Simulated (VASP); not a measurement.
Here is a VASP 6.6.1 calculation.

The input INCAR:

```
ALGO = Normal ; EDIFF = 1E-6
ENCUT = 520 ; GGA = PE
ISIF = 2 ; ISMEAR = 0
LASPH = True ; LCHARG = False
LREAL = False ; LWAVE = False
NBANDS = 38 ; NELM = 100
PREC = Accurate ; SIGMA = 0.1
```

The input KPOINTS:

```
k-points
0
Gamma
  6 6 10
```

POSCAR

```
Ca3ZrN3
1.0
    6.7125941300      0.0000000000      0.0000000000
   -3.3562970650      5.8132770419      0.0000000000
    0.0000000000      0.0000000000      3.1118272873
Ca Zr N
3 1 3
Direct
    0.1786348951      0.8213651049      0.9137762287
    0.1786348951      0.3572697903      0.9137762287
    0.6427302097      0.8213651049      0.9137762287
    0.6666666667      0.3333333333      0.1358592808
    0.5086097355      0.4913902645      0.4502657343
    0.5086097355      0.0172194711      0.4502657343
    0.9827805289      0.4913902645      0.4502657343
```

Potentials or basis: VASP PAW PBE potentials, release 64 (Ca_sv, Zr_sv, N).

Run with:

```console
$ cat potpaw_PBE.64/Ca_sv/POTCAR potpaw_PBE.64/Zr_sv/POTCAR potpaw_PBE.64/N/POTCAR > POTCAR
$ mpirun -np 1 vasp_std > vasp.out
```

Question: What does it give for the band gap on the k mesh?

Answer: Zero (an odd number of electrons rules out a gap without spin polarisation).

Question: Estimate the largest force.

Answer: 0.030 eV/Å.

Question: What does it give for the pressure?

Answer: 0.3 GPa.

Forces on the atoms (eV/Å):
```
Ca  -0.025  0.014  0.007
Ca   0.000 -0.029  0.007
Ca   0.025  0.014  0.007
Zr   0.000  0.000 -0.019
N    0.011 -0.006 -0.001
N    0.000  0.012 -0.001
N   -0.011 -0.006 -0.001
```

Caveat: an odd number of electrons without spin polarisation forces a metal; a magnetic or distorted state may lie lower.

The PBE single point behind this (7 atoms in its input) needed 3 min on one MPI rank of AMD EPYC 9R45 (Zen 5). The host was shared, so the time is rough.
